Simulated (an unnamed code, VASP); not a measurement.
**Ge5Pd in VASP and in the unnamed code**

Contents of INCAR:

```
SYSTEM = Ge5Pd
PREC = Accurate ; ENCUT = 600
EDIFF = 1E-7 ; ISMEAR = 0
SIGMA = 0.1 ; LREAL = .FALSE.
LASPH = .TRUE. ; NELM = 60
ALGO = Normal ; ISIF = 3
LWAVE = .FALSE. ; LCHARG = .FALSE.
GGA = PE ; IBRION = 2
NSW = 90 ; EDIFFG = -0.04
```

Contents of KPOINTS:

```
Automatic mesh
0
G
  6 6 1
  0 0 0
```

File POSCAR:

```
Ge5Pd
1.0
    3.1707962800      0.0000000000      0.0000000000
   -1.5853981400      2.7459901300      0.0000000000
    0.0000000000      0.0000000000     16.0229551700
Ge Pd
5 1
Direct
    0.6666666700      0.3333333300      0.8349520000
    0.0000000000      0.0000000000      0.6673210300
    0.6666666700      0.3333333300      0.5000000000
    0.0000000000      0.0000000000      0.3326789700
    0.6666666700      0.3333333300      0.1650480000
    0.0000000000      0.0000000000      0.0000000000
```

Input for the unnamed code:

```yaml
crystal:
  lattice:
    - [3.17079628, 0.0, 0.0]
    - [-1.58539814, 2.74599013, 0.0]
    - [0.0, 0.0, 16.02295517]
  atoms:
    - { symbol: Ge, position: [0.66666667, 0.33333333, 0.834952] }
    - { symbol: Ge, position: [0.0, 0.0, 0.66732103] }
    - { symbol: Ge, position: [0.66666667, 0.33333333, 0.5] }
    - { symbol: Ge, position: [0.0, 0.0, 0.33267897] }
    - { symbol: Ge, position: [0.66666667, 0.33333333, 0.165048] }
    - { symbol: Pd, position: [0.0, 0.0, 0.0] }
basis:
  ecutwfc: 420
kpoints:
  mp_grid: { grid: [6, 6, 1] }
hamiltonian:
  xc: pbe
scf:
  occupations: { method: gaussian, width: 0.1 }
  lower_state_search: "off"
output:
  forces: true
  stress: true
  eigenvalues: true
relax:
  adjacent_minimum: "off"
  f_tol: 0.04
  max_steps: 70
  cell: { stress_tol: 0.4 }
```

Change from the starting cell: species swapped into the Mg5Cd type (P-6m2, No. 187).

Alike in both runs: task relaxation of cell and atoms; functional PBE; k mesh 6 × 6 × 1; occupations gaussian, width 0.1 eV; no spin polarisation.

|  | VASP | unnamed code |
| --- | --- | --- |
| version | VASP 6.6.1 | unnamed code |
| potentials or method | VASP PAW PBE potentials, release 64 (Ge_d, Pd), cutoff 600 eV | scalar-relativistic, plane waves, PAW |
| valence electrons in the cell | 80 | 88 |

VASP gave:

* gap on the k mesh at the Fermi level, each at its own relaxed structure (eV): none
* relaxed volume (Å³/atom): 18.49
* relaxed cell length with the largest relative difference (Å): 12.824

**Question.** Estimate the unnamed code's values.

**Answer.** gap on the k mesh at the Fermi level, each at its own relaxed structure (eV): none; relaxed volume (Å³/atom): 18.92; relaxed cell length with the largest relative difference (Å): 15.979.

A gap of «none» marks a metal or a gap that the smearing closes. One of these differences is far larger than is usual between the two programs; its cause wasn't traced. VASP's potentials hold 80 valence electrons a cell and the unnamed code's 88, so a difference there can come from the potentials and not from the codes.

The k mesh is coarse, so the values compare programs but aren't converged. Noted on VASP's run: the volume moved by over 15 %.

Time and hardware:

|  | VASP | unnamed code |
| --- | --- | --- |
| wall time | not given | 53 s |
| run on | 1 core | 1 thread |
| processor | Intel Xeon 6975P-C (Granite Rapids) | Arm Neoverse V1 |
| launch command | `mpirun -np 1 vasp_std > vasp.out` | `dft run input.yaml --threads 1 --pin off --max-ram 2560MiB --backend cpu --events-out ev --progress --plain --runs-dir out` |

Each time is that of a single run on a host shared with other jobs, which can slow it. The unnamed code's time covers its whole relaxation, of 10 steps. The unnamed code was a development build.
